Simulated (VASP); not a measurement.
A run of VASP 6.6.1 is set up as follows.

Contents of INCAR:

```
SYSTEM = CoO
  ALGO = Normal
  EDIFF = 1E-6
  ENCUT = 600
  GGA = RP
  GGA_COMPAT = .FALSE.
  ISIF = 2
  ISMEAR = 1
  ISPIN = 2
  IVDW = 12
  LASPH = .TRUE.
  LCHARG = .TRUE.
  LELF = .TRUE.
  LMAXMIX = 4
  LORBIT = 11
  LREAL = .FALSE.
  LVHAR = .TRUE.
  LWAVE = .FALSE.
  MAGMOM = 2.8 0.38
  NBANDS = 18
  NELM = 200
  NUPDOWN = 3.0
  PREC = Accurate
  SIGMA = 0.2
```

KPOINTS

```
k-points
0
G
  6 6 6
  0 0 0
```

POSCAR

```
CoO
1.0
   -1.5080000000      1.5080000000      2.1072475400
    1.5080000000     -1.5080000000      2.1072475400
    1.5080000000      1.5080000000     -2.1072475400
Co O
1 1
Direct
    0.0000000000      0.0000000000      0.0000000000
    0.5000000000      0.5000000000      0.0000000000
```

Potentials or basis: VASP PAW PBE potentials, release 64 (Co, O).

The run is started by

```sh
$ cat potpaw_PBE.64/Co/POTCAR potpaw_PBE.64/O/POTCAR > POTCAR
$ mpirun -np 1 vasp_std > vasp.out
```

What does it give for the dispersion energy per atom?

-1.099 eV.

Estimate the pressure.

222.9 GPa.

Stress tensor (GPa, compression positive):
```
223.28   0.00   0.00
  0.00 223.28   0.00
  0.00   0.00 222.02
```

Caveat: the k points lie up to 0.43 Å⁻¹ apart; three body term missing; the dispersion term is far too large for a dense solid, which distorts pressure and volume; the PAW data sets were made with another functional, which shifts forces and pressure a little; the total moment is fixed, so each spin has its own Fermi level and the state may be an excited one; a cell with one magnetic atom can't hold antiferromagnetic order, which such compounds often take.

Cost: the RPBE+D3(BJ) single point behind this (2 atoms in its input) took 58 s on one MPI rank of Intel Xeon 8259CL. The host was shared with other jobs.
